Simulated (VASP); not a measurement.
Wanted: the native input for a VASP 6.6.1 run.

```yaml
Task: relaxation of cell and atoms
Functional: PBE
Potentials_or_basis: VASP PAW PBE potentials, release 64 (Mg, Te, O)
Cutoff: 600 eV
k_mesh: 3 × 3 × 2
Occupations: gaussian, width 0.15 eV
Spin: no spin polarisation
Dipole_correction: no
Further_INCAR_settings: ALGO = Normal; EDIFF = 1e-07; IBRION = 2; EDIFFG = -0.08; NSW = 36; ISIF = 3
```

The structure of Mg3Te2O lies in POSCAR:

```
Mg3Te2O
1.0
    4.6650491800      0.0000000000      0.0000000000
   -2.3325245900      4.0400511000      0.0000000000
    0.0000000000      0.0000000000      6.5728989200
Mg Te O
3 2 1
Direct
    0.5000000000      0.0000000000      0.0000000000
    0.0000000000      0.5000000000      0.0000000000
    0.5000000000      0.5000000000      0.0000000000
    0.3333333300      0.6666666700      0.5000000000
    0.6666666700      0.3333333300      0.5000000000
    0.0000000000      0.0000000000      0.5000000000
```

The cell was generated, and may not be a known phase.

One way to write it, as run:

INCAR

```
PREC = Accurate
ENCUT = 600
EDIFF = 1E-7
ISMEAR = 0
SIGMA = 0.15
LREAL = False
LASPH = True
NELM = 120
ALGO = Normal
ISIF = 3
LWAVE = False
LCHARG = False
GGA = PE
IBRION = 2
NSW = 36
EDIFFG = -0.08
GGA_COMPAT = False
NELMIN = 4
```

KPOINTS

```
regular mesh
0
Gamma
  3 3 2
```

Potentials or basis: VASP PAW PBE potentials, release 64 (Mg, Te, O).

Command:

```sh
$ cat potpaw_PBE.64/Mg/POTCAR potpaw_PBE.64/Te/POTCAR potpaw_PBE.64/O/POTCAR > POTCAR
$ mpirun -np 1 vasp_std > vasp.out
```

Results of the run:

- Relaxed volume: 24.99 Å³/atom
- Relaxed cell: a = 5.893 Å, b = 5.893 Å, c = 4.986 Å, α = 90.00°, β = 90.00°, γ = 120.00°
- Space group after relaxing (to 0.1 Å): P6/mmm (No. 191)
- Energy gained by relaxing: 890.5 meV/atom
- Ionic steps: 19
- Pressure after relaxing: -0.1 GPa
- Band gap on the k mesh: zero (bands 12 and 13 overlap by 1.04 eV)

Caveat: the k points lie up to 0.63 Å⁻¹ apart in the final cell, too coarse for converged energies and pressures of a metal; the volume moved by over 15 % at a fixed basis, so the end points are rough; spin-orbit coupling is left out, which moves the levels of the heavy elements.

Wall time 7.1 min on 1 thread of Intel Xeon 8481C (shared host), peak memory 0.32 GiB.
